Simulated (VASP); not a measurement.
# Au (I4/mmm) in VASP: single point with r2SCAN

Aim: the single point of Au with r2SCAN.

Everything below comes from runs of VASP 6.6.1. Logs are shortened: lines on timing, memory, paths and dates and some standing lists are left out, and cuts for length are marked.

### 1 The cell of the first run

It takes space group I4/mmm (No. 139, tetragonal). The conventional cell has a = 3.037 Å, b = 3.037 Å, c = 4.193 Å, α = 90.00°, β = 90.00°, γ = 90.00°. Within 4.0 Å of Au (site symmetry 4/mmm) lie 12 Au at 3.00 to 3.04 Å.

### 2 Single point, r2SCAN (strain +0.050 along x and y, +0.025 along z)

The input, POSCAR:

```
Au
1.0
    0.0000000000      2.1477750000      2.0966375000
    2.1477750000      0.0000000000      2.0966375000
    2.1477750000      2.1477750000      0.0000000000
Au
1
Direct
    0.0000000000      0.0000000000      0.0000000000
```

The input, INCAR.step1:

```
PREC = Accurate
ENCUT = 520
ISMEAR = 0
SIGMA = 0.15
LREAL = False
LASPH = True
NELM = 80
NBANDS = 12
GGA = PE
ALGO = Normal
EDIFF = 1E-4
LWAVE = True
LCHARG = False
```

The input, INCAR.step2:

```
PREC = Accurate
ENCUT = 520
EDIFF = 1E-7
ISMEAR = 0
SIGMA = 0.15
LREAL = False
LASPH = True
NELM = 80
ALGO = Normal
ISIF = 2
LWAVE = False
LCHARG = True
METAGGA = R2SCAN
LMIXTAU = True
LELF = True
LVHAR = True
NBANDS = 12
ISTART = 1
```

The input, KPOINTS:

```
regular mesh
0
Gamma
  20 20 20
```

Potentials or basis: VASP PAW PBE potentials, release 64 (Au).

Run with:

```
> cat potpaw_PBE.64/Au/POTCAR > POTCAR
> cp INCAR.step1 INCAR
> mpirun -np 1 vasp_std > vasp.out
> cp INCAR.step2 INCAR
> mpirun -np 1 vasp_std > vasp.out
```

OUTCAR:

```text
PREC = Accurate
   ENCUT = 520
   EDIFF = 1E-7
   ISMEAR = 0
   LREAL = False
   LASPH = True
   NELM = 80
   ISIF = 2
   METAGGA = R2SCAN
   ISTART = 1

 ion  position               nearest neighbor table
   1  0.000  0.000  0.000-

  LATTYP: Found a body centered tetragonal cell.
 ALAT       =     3.0374125339
 C/A-ratio  =     1.3805418109

  Lattice vectors:

 A1 = (   0.0000000000,  -2.1477750000,  -2.0966375000)
 A2 = (   0.0000000000,   2.1477750000,  -2.0966375000)
 A3 = (   2.1477750000,   0.0000000000,   2.0966375000)

Analysis of symmetry for initial positions (statically):
=====================================================================
 Subroutine PRICEL returns:
 Original cell was already a primitive cell.

 Routine SETGRP: Setting up the symmetry group for a
 body centered tetragonal supercell.

 Subroutine GETGRP returns: Found 16 space group operations
 (whereof 16 operations were pure point group operations)
 out of a pool of 16 trial point group operations.

The static configuration has the point symmetry D_4h.

Analysis of symmetry for dynamics (positions and initial velocities):
=====================================================================
 Subroutine PRICEL returns:
 Original cell was already a primitive cell.

 Routine SETGRP: Setting up the symmetry group for a
 body centered tetragonal supercell.

 Subroutine GETGRP returns: Found 16 space group operations
 (whereof 16 operations were pure point group operations)
 out of a pool of 16 trial point group operations.

The dynamic configuration has the point symmetry D_4h.

 Subroutine INISYM returns: Found 16 space group operations
 (whereof 16 operations are pure point group operations),
 and found     1 'primitive' translations

----------------------------------------------------------------------------------------

                                     Primitive cell

  volume of cell :      19.3433

  direct lattice vectors                    reciprocal lattice vectors
     0.000000000  2.147775000  2.096637500    -0.232799059  0.232799059  0.238477085
     2.147775000  0.000000000  2.096637500     0.232799059 -0.232799059  0.238477085
     2.147775000  2.147775000  0.000000000     0.232799059  0.232799059 -0.238477085

  length of vectors
     3.001470682  3.001470682  3.037412534     0.406524445  0.406524445  0.406524445

  position of ions in fractional coordinates (direct lattice)
     0.000000000  0.000000000  0.000000000

  ion indices of the primitive-cell ions
   primitive index   ion index
                 1           1

----------------------------------------------------------------------------------------

 KPOINTS: regular mesh

Automatic generation of k-mesh.
 Grid dimensions read from file:
 generate k-points for:   20   20   20

 Generating k-lattice:

  Cartesian coordinates                     Fractional coordinates (reciprocal lattice)
    -0.011639953  0.011639953  0.011923854     0.050000000  0.000000000  0.000000000
     0.011639953 -0.011639953  0.011923854     0.000000000  0.050000000  0.000000000
     0.011639953  0.011639953 -0.011923854     0.000000000  0.000000000  0.050000000

  Length of vectors
     0.020326222  0.020326222  0.020326222

  Shift w.r.t. Gamma in fractional coordinates (k-lattice)
     0.000000000  0.000000000  0.000000000

 Subroutine IBZKPT returns following result:
 ===========================================

 Found    641 irreducible k-points:

 Following reciprocal coordinates:
            Coordinates               Weight
  0.000000  0.000000  0.000000      1.000000
  0.050000  0.000000  0.000000      8.000000
  0.100000 -0.000000  0.000000      8.000000
  0.150000  0.000000  0.000000      8.000000
  0.200000 -0.000000  0.000000      8.000000
  0.250000 -0.000000  0.000000      8.000000
[... 16 lines left out ...]
 -0.400000  0.050000  0.000000      8.000000
 -0.350000  0.050000  0.000000      8.000000
 [... further k-points ...]
   k-points           NKPTS =    641   k-points in BZ     NKDIM =    641   number of bands    NBANDS=     12
   number of dos      NEDOS =    301   number of ions     NIONS =      1
   total plane-waves  NPLWV =  13824
   dimension x,y,z NGX =    24 NGY =   24 NGZ =   24
   dimension x,y,z NGXF=    48 NGYF=   48 NGZF=   48
   ions per type =               1
   NGX,Y,Z   is equivalent  to a cutoff of  13.29, 13.29, 13.14 a.u.
   NGXF,Y,Z  is equivalent  to a cutoff of  26.59, 26.59, 26.27 a.u.
 SYSTEM =  unknown system
   PREC   = accura    normal or accurate (medium, high low for compatibility)
   ISTART =      1    job   : 0-new  1-cont  2-samecut
   ICHARG =      0    charge: 1-file 2-atom 10-const
   ISPIN  =      1    spin polarized calculation?
   LNONCOLLINEAR =      F non collinear calculations
   LSORBIT =      F    spin-orbit coupling
   LASPH  =      T    aspherical Exc in radial PAW
   ENCUT  =  520.0 eV  38.22 Ry    6.18 a.u.   5.58  5.58  5.65*2*pi/ulx,y,z
   NELM   =     80;   NELMIN=  2; NELMDL=  0     # of ELM steps
   EDIFF  = 0.1E-06   stopping-criterion for ELM
   LREAL  =      F    real-space projection
   EDIFFG = 0.1E-05   stopping-criterion for IOM
   NSW    =      0    number of steps for IOM
   IBRION =     -1    ionic relax: 0-MD 1-quasi-New 2-CG
   NFREE  =      0    steps in history (QN), initial steepest desc. (CG)
   ISIF   =      2    stress and relaxation
   ISYM   =      2    0-nonsym 1-usesym 2-fastsym
   POTIM  = 0.5000    time-step for ionic-motion
   TEBEG  =    0.0;   TEEND  =   0.0 temperature during run
   PSTRESS=    0.0 pullay stress
   NELECT =      11.0000    total number of electrons
   NUPDOWN=      -1.0000    fix difference up-down
   EMIN   =  10.00;   EMAX   =-10.00  energy-range for DOS
   EFERMI =   0.00;   METHOD = LEGACY
   ISMEAR =     0;   SIGMA  =   0.15  broadening in eV -4-tet -1-fermi 0-gaus
   EFERMI_NEDOS =   21; number of points for ismear=-14 and -15
   IALGO  =     38    algorithm
   IMIX   =      4    mixing-type and parameters
     AMIX     =   0.40;   BMIX     =  1.00
     AMIX_MAG =   1.60;   BMIX_MAG =  1.00
  volume/ion in A,a.u.               =      19.34       130.54
  Fermi-wavevector in a.u.,A,eV,Ry     =   1.356320  2.563073 25.029322  1.839603
  Thomas-Fermi vector in A             =   2.483333
   LORBIT       =      0    0 simple, 1 ext, 2 COOP (PROOUT), +10 PAW based schemes
   METAGGA = R2SCAN    functional components
   LHFCALC =     F    Hartree Fock is set to
   AEXX    =    0.0000 exact exchange contribution
   IVDW    =     0    specifies the selected vdW correction
   LEPSILON=     F    determine dielectric tensor
   LRPA    =     F    only Hartree local field effects (RPA)
 non-spin polarized calculation
 Gauss-broadening in eV      SIGMA  =   0.15
  energy-cutoff  :      520.00
  volume of cell :       19.34
 maximum number of plane-waves:       540
   NGX = 11   NGY = 11   NGZ = 11

 number of electron      10.9999999 magnetization

 Free energy of the ion-electron system (eV)
  ---------------------------------------------------
  ext. energy  EPLUGINS =         0.00000000
  ---------------------------------------------------
  free energy    TOTEN  =       -50.52915328 eV

  energy without entropy =      -50.52633475  energy(sigma->0) =      -50.52774401

 E-fermi :   7.3548     XC(G=0): -12.7439

 val. band max:        7.3436547642   @ k =   0.5000   0.3500   0.1500
 cond. band min:       7.3611933130   @ k =   0.5000   0.0500   0.0000
 fundamental gap:      0.0175385487
 Fermi energy:         7.3548173206

 k-point     1 :       0.0000    0.0000    0.0000
  band No.  band energies     occupation
      1      -1.4058      2.00000
      2       3.0006      2.00000
      3       3.0006      2.00000
      4       3.1772      2.00000
      5       4.1808      2.00000
      6       4.3682      2.00000
      7      22.7798      0.00000
      8      25.9794      0.00000
      9      25.9794      0.00000
     10      26.2424      0.00000
     11      30.9166      0.00000
     12      33.9304      0.00000

 k-point     2 :       0.0500    0.0000    0.0000
  band No.  band energies     occupation
      1      -1.3248      2.00000
      2       2.9938      2.00000
      3       3.0265      2.00000
      4       3.1874      2.00000
      5       4.1724      2.00000
      6       4.3557      2.00000
      7      22.8522      0.00000
      8      25.4399      0.00000
      9      26.0498      0.00000
     10      26.2343      0.00000
     11      31.3261      0.00000
     12      33.0901      0.00000

 k-point     3 :       0.1000   -0.0000    0.0000
  band No.  band energies     occupation
      1      -1.0869      2.00000
      2       2.9593      2.00000
      3       3.0950      2.00000
      4       3.2343      2.00000
      5       4.1567      2.00000
      6       4.3264      2.00000
      7      22.9499      0.00000
      8      24.1709      0.00000
      9      26.2431      0.00000
     10      26.4121      0.00000
     11      30.8483      0.00000
     12      32.5886      0.00000

 k-point     4 :       0.1500    0.0000    0.0000
  band No.  band energies     occupation
      1      -0.7099      2.00000
      2       2.9082      2.00000
      3       3.1768      2.00000
      4       3.3106      2.00000
      5       4.1639      2.00000
      6       4.3063      2.00000
      7      22.0027      0.00000
      8      23.6641      0.00000
      9      26.4941      0.00000
     10      26.6581      0.00000
     11      29.7159      0.00000
     12      31.4697      0.00000

 k-point     5 :       0.2000   -0.0000    0.0000
  band No.  band energies     occupation
      1      -0.2348      2.00000
      2       2.9002      2.00000
      3       3.2249      2.00000
      4       3.3692      2.00000
      5       4.2400      2.00000
      6       4.3388      2.00000
      7      20.1733      0.00000
      8      23.7452      0.00000
      9      26.6521      0.00000
     10      26.8267      0.00000
     11      29.0464      0.00000
     12      30.5239      0.00000
[... 228 lines left out ...]
      1       0.9410      2.00000
      2       2.9895      2.00000
      3       3.0784      2.00000
      4       4.9801      2.00000
      5       5.3223      2.00000
      6       7.3612      0.95207
      7       9.9899      0.00000
      8      22.2436      0.00000
      9      23.7416      0.00000
     10      24.1771      0.00000
     11      31.2440      0.00000
     12      31.5604      0.00000

 k-point    22 :      -0.4500    0.0500    0.0000
  band No.  band energies     occupation
      1       0.9418      2.00000
      2       2.9904      2.00000
      3       3.0878      2.00000
      4       5.0027      2.00000
      5       5.2534      2.00000
      6       7.0625      1.99415
      7      10.3552      0.00000
      8      22.2785      0.00000
      9      23.9828      0.00000
     10      24.0184      0.00000
     11      31.2194      0.00000
     12      31.3740      0.00000

 k-point    23 :      -0.4000    0.0500    0.0000
  band No.  band energies     occupation
      1       0.9409      2.00000
      2       3.0233      2.00000
      3       3.1297      2.00000
      4       4.8155      2.00000
      5       5.0867      2.00000
      6       6.0430      2.00000
      7      11.8635      0.00000
      8      22.4558      0.00000
      9      24.0360      0.00000
     10      24.5811      0.00000
     11      30.9296      0.00000
     12      31.0147      0.00000

 k-point    24 :      -0.3500    0.0500    0.0000
  band No.  band energies     occupation
      1       0.9066      2.00000
      2       3.0838      2.00000
      3       3.1964      2.00000
      4       4.2615      2.00000
      5       4.8489      2.00000
      6       5.3365      2.00000
      7      13.6723      0.00000
      8      22.7545      0.00000
      9      24.3043      0.00000
     10      25.3996      0.00000
     11      30.2156      0.00000
     12      30.6294      0.00000

 [... further k-points ...]

------------------------ aborting loop because EDIFF is reached ----------------------------------------

  FORCE on cell =-STRESS in cart. coord.  units (eV):
  Direction    XX          YY          ZZ          XY          YZ          ZX
  --------------------------------------------------------------------------------------
  -------------------------------------------------------------------------------------
  Total       -1.3635591     -1.3635591     -1.3057933      0.0000000      0.0000000      0.0000000
  in kB     -112.9415217   -112.9415217   -108.1568679      0.0000000      0.0000000      0.0000000
  external PRESSURE =    -111.3466371 kB  Pullay stress =       0.0000000 kB

 VOLUME and BASIS-vectors are now :
 -----------------------------------------------------------------------------
  energy-cutoff  :      520.00
  volume of cell :       19.34
      direct lattice vectors                 reciprocal lattice vectors
     0.000000000  2.147775000  2.096637500    -0.232799059  0.232799059  0.238477085
     2.147775000  0.000000000  2.096637500     0.232799059 -0.232799059  0.238477085
     2.147775000  2.147775000  0.000000000     0.232799059  0.232799059 -0.238477085

 POSITION                                       TOTAL-FORCE (eV/Angst)
 -----------------------------------------------------------------------------------
      0.00000      0.00000      0.00000         0.000000      0.000000      0.000000
 -----------------------------------------------------------------------------------
    total drift:                                0.000000     -0.000000     -0.000000

  FREE ENERGIE OF THE ION-ELECTRON SYSTEM (eV)
  ---------------------------------------------------
  free  energy   TOTEN  =       -50.5291532774 eV

  energy  without entropy=      -50.5263347494  energy(sigma->0) =      -50.52774401
```

Wall time 5.2 min (1 thread of Intel Xeon Platinum 8259CL at 2.50GHz (Skylake/Cascade Lake), shared host); peak memory 0.27 GiB.

What came out:

| Item | Value |
| --- | --- |
| Free energy | -50.5292 eV |
| Pressure | -11.1 GPa |
| Band gap on the k mesh | zero (an odd number of electrons rules out a gap without spin polarisation) |

Stress tensor (GPa, compression positive):
```
-11.29   0.00   0.00
  0.00 -11.29   0.00
  0.00   0.00 -10.82
```

Caveat: the cell differs from its parent crystal (strain +0.050 along x and y, +0.025 along z); the cell stands under tension; the PAW data sets were made with another functional, which shifts forces and pressure a little; spin-orbit coupling is left out, which moves the levels of the heavy elements.
